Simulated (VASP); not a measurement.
# TiSi16 (a cell with a defect): single point with PBE

TiSi16 (a cell with a defect):

```xyz
17
Lattice="0.0000 5.4300 5.4300 5.4300 0.0000 5.4300 5.4300 5.4300 0.0000" Properties=species:S:1:pos:R:3 pbc="T T T"
Si    0.3508    0.0208   -0.0607
Si    1.0964    1.0752    1.7057
Si    2.2743    2.7704    0.0007
Si    4.2856    4.1044    1.0327
Si    2.7862   -0.0373    2.8458
Si    4.2474    1.4216    4.1812
Si    5.4116    2.7214    2.5076
Si    6.4857    4.1480    4.0802
Si   -0.1155    2.8082    3.0289
Si    1.5338    4.2281    3.9881
Si    3.0504    5.4525    2.5446
Si    3.7593    6.8325    4.2321
Si    2.7276    2.7479    5.5063
Si    4.1920    4.0656    6.8175
Si    5.2643    5.4681    5.3711
Si    6.7386    6.6286    6.6316
Ti    2.8325    2.6429    2.6409
```

| Property | Result |
| --- | --- |
| Program | VASP 6.6.1 |
| Task | single point |
| Functional | PBE |
| Potentials or basis | VASP PAW PBE potentials, release 64 (Si, Ti_sv) |
| Cutoff | 400 eV |
| k mesh | 2 × 2 × 2 |
| Occupations | fermi-dirac, width 0.05 eV |
| Spin | no spin polarisation |

```json
{
  "Pressure": "2.9 GPa",
  "Largest force": "2.346 eV/Å",
  "Band gap on the k mesh": "zero (bands 38 and 39 overlap by 0.32 eV)"
}
```

Forces on the atoms (eV/Å):
```
Si  -1.475  0.705 -0.787
Si   0.398  1.544  0.915
Si   0.912 -0.495  1.330
Si  -1.389 -0.403  0.124
Si   0.170 -0.697  0.271
Si   0.027 -0.735  0.249
Si   1.026 -0.334  0.367
Si   1.266 -0.408 -1.932
Si   0.274 -0.542 -0.582
Si   0.688 -0.834 -0.484
Si  -1.125  0.121 -0.908
Si   0.552  0.449 -0.216
Si   0.117 -0.277 -0.219
Si  -1.023 -0.292  0.787
Si  -0.856  0.611  0.341
Si   1.339  0.867  1.166
Ti  -0.901  0.721 -0.423
```

Stress tensor (GPa, compression positive):
```
 1.66 -0.64  0.86
-0.64  3.20  1.10
 0.86  1.10  3.70
```

Levels at points of the mesh, in eV from the Fermi level:
```csv
k point,band 36,band 37,band 38,band 39,band 40,band 41
"(0.00, 0.00, 0.00)",-0.80,-0.67,-0.44,-0.30,-0.04,0.18
"(0.50, 0.00, 0.00)",-1.08,-0.34,-0.21,0.04,0.48,0.56
"(0.00, 0.50, 0.00)",-1.13,-0.24,-0.11,0.17,0.51,0.59
"(0.00, 0.00, 0.50)",-1.10,-0.07,0.02,0.18,0.35,0.53
"(0.50, 0.50, 0.50)",-0.95,-0.10,-0.07,0.15,0.34,0.49
"(0.50, 0.50, 0.00)",-1.66,-0.60,0.00,0.58,1.02,1.14
"(0.00, 0.50, 0.50)",-1.49,-0.52,-0.10,0.60,0.78,1.03
"(0.50, 0.00, 0.50)",-1.57,-0.32,-0.05,0.65,0.75,0.96
```

It took 2.2 min on 1 thread of Intel Xeon 8481C, on a shared host, peak memory 0.37 GiB.

Caveat: the k points lie up to 0.50 Å⁻¹ apart.
